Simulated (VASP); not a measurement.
# TaTeS in VASP: a series of runs

Runs on TaTeS. Level: PBE+D3(BJ). Tasks: single point.

Program: VASP 6.6.1. These are calculated values, not measurements. Logs are shortened: lines on timing, memory, paths and dates and some standing lists are left out, and cuts for length are marked.

## (1) The cell of the first run

The cell holds a slab with vacuum, 3 atoms: a = 3.496 Å, b = 3.496 Å, c = 32.000 Å, α = 90.00°, β = 90.00°, γ = 120.00°.

## (2) Single point, PBE+D3(BJ)

Input file INCAR:

```
PREC = Accurate
ENCUT = 520
EDIFF = 1E-7
ISMEAR = 0
SIGMA = 0.1
LREAL = False
LASPH = True
NELM = 100
ALGO = Normal
ISIF = 2
LWAVE = False
LCHARG = True
LDIPOL = True
IDIPOL = 3
DIPOL = 0.5 0.5 0.500
GGA = PE
IVDW = 12
LELF = True
LVHAR = True
LVACPOTAV = True
NBANDS = 18
```

Input file KPOINTS:

```
Automatic mesh
0
Gamma
  15 15 1
```

Input file POSCAR:

```
TaTeS
1.0
    3.4964604892      0.0000000000      0.0000000000
   -1.7482302446      3.0280236070      0.0000000000
    0.0000000000      0.0000000000     32.0000000000
Ta S Te
1 1 1
Direct
    0.0000000000      0.0000000000      0.5055223734
    0.3333333333      0.6666666667      0.5497338805
    0.6666666667      0.3333333333      0.4447437461
```

Potentials or basis: VASP PAW PBE potentials, release 64 (Ta_pv, S, Te).

Run with:

```
> cat potpaw_PBE.64/Ta_pv/POTCAR potpaw_PBE.64/S/POTCAR potpaw_PBE.64/Te/POTCAR > POTCAR
> mpirun -np 1 vasp_std > vasp.out
```

OUTCAR:

```text
PREC = Accurate
   ENCUT = 520
   EDIFF = 1E-7
   ISMEAR = 0
   LREAL = False
   LASPH = True
   NELM = 100
   ISIF = 2
   GGA = PE
   IVDW = 12
 IVDW          = 12

 ion  position               nearest neighbor table
   1  0.000  0.000  0.506-   2 2.47   2 2.47   2 2.47   3 2.80   3 2.80   3 2.80
   2  0.333  0.667  0.550-   1 2.47   1 2.47   1 2.47
   3  0.667  0.333  0.445-   1 2.80   1 2.80   1 2.80

  LATTYP: Found a hexagonal cell.
 ALAT       =     3.4964604892
 C/A-ratio  =     9.1521125718

  Lattice vectors:

 A1 = (   3.4964604892,   0.0000000000,   0.0000000000)
 A2 = (  -1.7482302446,   3.0280236070,   0.0000000000)
 A3 = (   0.0000000000,   0.0000000000,  32.0000000000)

Analysis of symmetry for initial positions (statically):
=====================================================================
 Subroutine PRICEL returns:
 Original cell was already a primitive cell.

 Routine SETGRP: Setting up the symmetry group for a
 hexagonal supercell.

 Subroutine GETGRP returns: Found  6 space group operations
 (whereof  6 operations were pure point group operations)
 out of a pool of 24 trial point group operations.

The static configuration has the point symmetry C_3v.

Analysis of symmetry for dynamics (positions and initial velocities):
=====================================================================
 Subroutine PRICEL returns:
 Original cell was already a primitive cell.

 Routine SETGRP: Setting up the symmetry group for a
 hexagonal supercell.

 Subroutine GETGRP returns: Found  6 space group operations
 (whereof  6 operations were pure point group operations)
 out of a pool of 24 trial point group operations.

The dynamic configuration has the point symmetry C_3v.

 Subroutine INISYM returns: Found  6 space group operations
 (whereof  6 operations are pure point group operations),
 and found     1 'primitive' translations

----------------------------------------------------------------------------------------

                                     Primitive cell

  volume of cell :     338.7957

  direct lattice vectors                    reciprocal lattice vectors
     3.496460489  0.000000000  0.000000000     0.286003518  0.165124208  0.000000000
    -1.748230245  3.028023607  0.000000000     0.000000000  0.330248416  0.000000000
     0.000000000  0.000000000 32.000000000     0.000000000  0.000000000  0.031250000

[... 87 lines left out ...]
   EDIFFG = 0.1E-05   stopping-criterion for IOM
   NSW    =      0    number of steps for IOM
   IBRION =     -1    ionic relax: 0-MD 1-quasi-New 2-CG
   NFREE  =      0    steps in history (QN), initial steepest desc. (CG)
   ISIF   =      2    stress and relaxation
   ISYM   =      2    0-nonsym 1-usesym 2-fastsym
   POTIM  = 0.5000    time-step for ionic-motion
   TEBEG  =    0.0;   TEEND  =   0.0 temperature during run
   PSTRESS=    0.0 pullay stress
   NELECT =      23.0000    total number of electrons
   NUPDOWN=      -1.0000    fix difference up-down
   EMIN   =  10.00;   EMAX   =-10.00  energy-range for DOS
   EFERMI =   0.00;   METHOD = LEGACY
   ISMEAR =     0;   SIGMA  =   0.10  broadening in eV -4-tet -1-fermi 0-gaus
   EFERMI_NEDOS =   21; number of points for ismear=-14 and -15
   IALGO  =     38    algorithm
   IMIX   =      4    mixing-type and parameters
     AMIX     =   0.40;   BMIX     =  1.00
     AMIX_MAG =   1.60;   BMIX_MAG =  1.00
  volume/ion in A,a.u.               =     112.93       762.10
  Fermi-wavevector in a.u.,A,eV,Ry     =   0.667839  1.262032  6.068312  0.446008
  Thomas-Fermi vector in A             =   1.742568
   LORBIT       =      0    0 simple, 1 ext, 2 COOP (PROOUT), +10 PAW based schemes
   GGA     = PE    functional components
   LHFCALC =     F    Hartree Fock is set to
   AEXX    =    0.0000 exact exchange contribution
   IVDW    =    12    specifies the selected vdW correction
   LEPSILON=     F    determine dielectric tensor
   LRPA    =     F    only Hartree local field effects (RPA)
 non-spin polarized calculation
 Gauss-broadening in eV      SIGMA  =   0.10
  energy-cutoff  :      520.00
  volume of cell :      338.80
 maximum number of plane-waves:      9203
 NGX is ok and might be reduce to    28
   NGX = 13   NGY = 13   NGZ =119

 number of electron      22.9999998 magnetization

 dipolmoment           0.000000      0.000000      0.048158 electrons x Angstroem

 Free energy of the ion-electron system (eV)
  ---------------------------------------------------
  ext. energy  EPLUGINS =         0.00000000
  ---------------------------------------------------
  free energy    TOTEN  =       -20.98319249 eV

  energy without entropy =      -20.96976206  energy(sigma->0) =      -20.97647728

 E-fermi :  -2.3321     XC(G=0):  -2.4319

 val. band max:       -2.3714611602   @ k =   0.2667   0.1333   0.0000
 cond. band min:      -2.3050837084   @ k =   0.2000   0.1333   0.0000
 fundamental gap:      0.0663774518
 Fermi energy:        -2.3321049970

 k-point     1 :       0.0000    0.0000    0.0000
  band No.  band energies     occupation
      1     -37.5220      2.00000
      2     -37.5192      2.00000
      3     -37.5192      2.00000
      4     -16.5080      2.00000
      5     -14.9767      2.00000
      6      -8.3053      2.00000
[... 481 lines left out ...]
      5     -13.1950      2.00000
      6      -8.3129      2.00000
[... 10 lines left out ...]
     17       3.0096      0.00000
     18       3.9966      0.00000

 [... further k-points ...]

------------------------ aborting loop because EDIFF is reached ----------------------------------------

 Edisp (eV)   -0.98041

 E8    (eV) :    -0.4745

  FORCE on cell =-STRESS in cart. coord.  units (eV):
  Direction    XX          YY          ZZ          XY          YZ          ZX
  --------------------------------------------------------------------------------------
  -------------------------------------------------------------------------------------
  Total      -0.00511    -0.00511     0.03241     0.00000     0.00000     0.00000
  in kB      -0.02416    -0.02416     0.15325     0.00000     0.00000     0.00000
  external pressure =        0.03 kB  Pullay stress =        0.00 kB

 VOLUME and BASIS-vectors are now :
 -----------------------------------------------------------------------------
  energy-cutoff  :      520.00
  volume of cell :      338.80
      direct lattice vectors                 reciprocal lattice vectors
     3.496460489  0.000000000  0.000000000     0.286003518  0.165124208  0.000000000
    -1.748230245  3.028023607  0.000000000     0.000000000  0.330248416  0.000000000
     0.000000000  0.000000000 32.000000000     0.000000000  0.000000000  0.031250000

 POSITION                                       TOTAL-FORCE (eV/Angst)
 -----------------------------------------------------------------------------------
      0.00000      0.00000     16.17672        -0.000000      0.000000      0.012316
     -0.00000      2.01868     17.59148         0.000000     -0.000000      0.007466
      1.74823      1.00934     14.23180        -0.000000      0.000000     -0.019783
 -----------------------------------------------------------------------------------
    total drift:                               -0.000000     -0.000000     -0.000395

  FREE ENERGIE OF THE ION-ELECTRON SYSTEM (eV)
  ---------------------------------------------------
  free  energy   TOTEN  =       -21.9636051387 eV

  energy  without entropy=      -21.9501747137  energy(sigma->0) =      -21.95688993

 vacuum level on the upper side and lower side of the slab         2.624         1.801
```

It took 6.5 min on 1 thread of AMD EPYC 7R43 (Zen 3), shared host; peak memory 0.53 GiB.

What came out:

| Quantity | Value |
| --- | --- |
| Free energy | -21.9636 eV |
| Largest force | 0.020 eV/Å |
| Dispersion energy per atom | -0.327 eV |

Forces on the atoms (eV/Å):
```
Ta   0.000  0.000  0.012
S    0.000  0.000  0.007
Te   0.000  0.000 -0.020
```

Levels at points of the mesh, in eV from the Fermi level:
| k point | band 9 | band 10 | band 11 | band 12 | band 13 | band 14 |
| --- | --- | --- | --- | --- | --- | --- |
| (0.00, 0.00, 0.00) | -2.91 | 0.13 | 0.13 | 0.39 | 0.67 | 0.67 |

Caveat: spin-orbit coupling is left out, which moves the levels of the heavy elements.

## (3) Single point, PBE+D3(BJ) (biaxial strain +0.040, then relaxed in part)

Input file INCAR:

```
SYSTEM = TaTeS
ALGO = Normal ; DIPOL = 0.5 0.5 0.500
EDIFF = 1E-6 ; ENCUT = 520
GGA = PE ; IDIPOL = 3
ISIF = 2 ; ISMEAR = 0
IVDW = 12 ; LASPH = .True.
LCHARG = .False. ; LDIPOL = .True.
LREAL = .False. ; LWAVE = .False.
NBANDS = 18 ; NELM = 100
PREC = Accurate ; SIGMA = 0.1
```

Input file KPOINTS:

```
k-points
0
Gamma
  15 15 1
  0 0 0
```

Input file POSCAR:

```
TaTeS
1.0
    3.6363189087      0.0000000000      0.0000000000
   -1.8181594543      3.1491445512      0.0000000000
    0.0000000000      0.0000000000     32.0000000000
Ta S Te
1 1 1
Direct
    0.0000000000      0.0000000000      0.5056935137
    0.3333333333      0.6666666667      0.5476666831
    0.6666666667      0.3333333333      0.4466398032
```

Potentials or basis: VASP PAW PBE potentials, release 64 (Ta_pv, S, Te).

Run with:

```
> cat potpaw_PBE.64/Ta_pv/POTCAR potpaw_PBE.64/S/POTCAR potpaw_PBE.64/Te/POTCAR > POTCAR
> mpirun -np 1 vasp_std > vasp.out
```

It took 5.6 min on 1 thread of AMD EPYC 7R43 (Zen 3), shared host; peak memory 0.56 GiB.

The run converged. Its results:

* Free energy: -21.8649 eV
* Largest force: 0.020 eV/Å
* Dispersion energy per atom: -0.305 eV

Forces in eV/Å, atoms in the order of the input:
```
Ta   0.000  0.000  0.015
S    0.000  0.000  0.005
Te   0.000  0.000 -0.020
```

Levels at points of the mesh, in eV from the Fermi level:
```
           k point  band 8  band 9  band 10  band 11  band 12  band 13  band 14  band 15
(0.00, 0.00, 0.00)   -3.89   -2.57    -0.07    -0.07     0.19     0.19     0.63     3.32
```

Caveat: the cell differs from its parent crystal (biaxial strain +0.040, then relaxed in part); spin-orbit coupling is left out, which moves the levels of the heavy elements.
